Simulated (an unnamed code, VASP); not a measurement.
**Two plane-wave programs on Fe**

INCAR

```
PREC = Accurate
ENCUT = 690
EDIFF = 1E-6
ISMEAR = 0
SIGMA = 0.05
LREAL = False
LASPH = True
NELM = 200
ALGO = Normal
ISIF = 2
LWAVE = False
LCHARG = True
ISPIN = 2
MAGMOM = 2.2
LORBIT = 11
LMAXMIX = 4
GGA = CA
LELF = True
LVHAR = True
NBANDS = 18
GGA_COMPAT = False
```

File KPOINTS:

```
Automatic mesh
0
Gamma
  22 22 22
```

Contents of POSCAR:

```
Fe
1.0
   -1.3748523950      1.3748523950      1.3748523950
    1.3748523950     -1.3748523950      1.3748523950
    1.3748523950      1.3748523950     -1.3748523950
Fe
1
Direct
    0.0000000000      0.0000000000      0.0000000000
```

Input for the unnamed code:

```yaml
crystal:
  lattice:
    - [-1.374852395, 1.374852395, 1.374852395]
    - [1.374852395, -1.374852395, 1.374852395]
    - [1.374852395, 1.374852395, -1.374852395]
  atoms:
    - { symbol: Fe, position: [0.0, 0.0, 0.0], spin: 2.2 }
basis:
  ecutwfc: 420
  ecutrho_ratio: 4
kpoints:
  mp_grid: { grid: [22, 22, 22] }
hamiltonian:
  xc: lda
scf:
  occupations: { method: gaussian, width: 0.05 }
output:
  forces: true
  stress: true
  eigenvalues: true
  populations: true
magnetization:
  spin_polarized: true
```

Alike in both runs: task single point; functional LDA; k mesh 22 × 22 × 22; occupations gaussian, width 0.05 eV; collinear spin.

|  | VASP | unnamed code |
| --- | --- | --- |
| version | VASP 6.6.1 | unnamed code |
| potentials or method | VASP PAW LDA potentials, release 64 (Fe_sv) | scalar-relativistic, plane waves, PAW |
| plane-wave cutoff (eV) | 690 | 420 |
| valence electrons in the cell | 16 | 16 |

VASP gave:

* gap on the k mesh at the Fermi level (eV): none
* pressure (GPa): -2.3
* net moment per atom (μB): 1.93
* size of the moment on the site where the two differ most (μB): 1.90

Task: Which values does the unnamed code return?

Result: gap on the k mesh at the Fermi level (eV): none; pressure (GPa): 0.1; net moment per atom (μB): 1.98; size of the moment on the site where the two differ most (μB): 1.98.

LDA's correlation is that of Perdew and Zunger in VASP and of Perdew and Wang (1992) in the unnamed code. Site moments also hang on the region over which each program counts them. A gap of «none» marks a metal or a gap that the smearing closes.

Time and hardware:

|  | unnamed code | VASP |
| --- | --- | --- |
| wall time | 11 s | not given |
| run on | 1 thread | 1 core |
| processor | Intel Xeon at 2.7 GHz | AMD EPYC 7R13 (Zen 3) |
| launch command | `dft run input.yaml --threads 1 --pin off --max-ram 2560MiB --backend cpu --events-out ev --progress --plain --runs-dir out` | `mpirun -np 1 vasp_std > vasp.out` |

Each time is that of a single run on a shared host, so it is rough. A time includes anything else that the run computed. The unnamed code was a development build. These times show the scale of the cost.
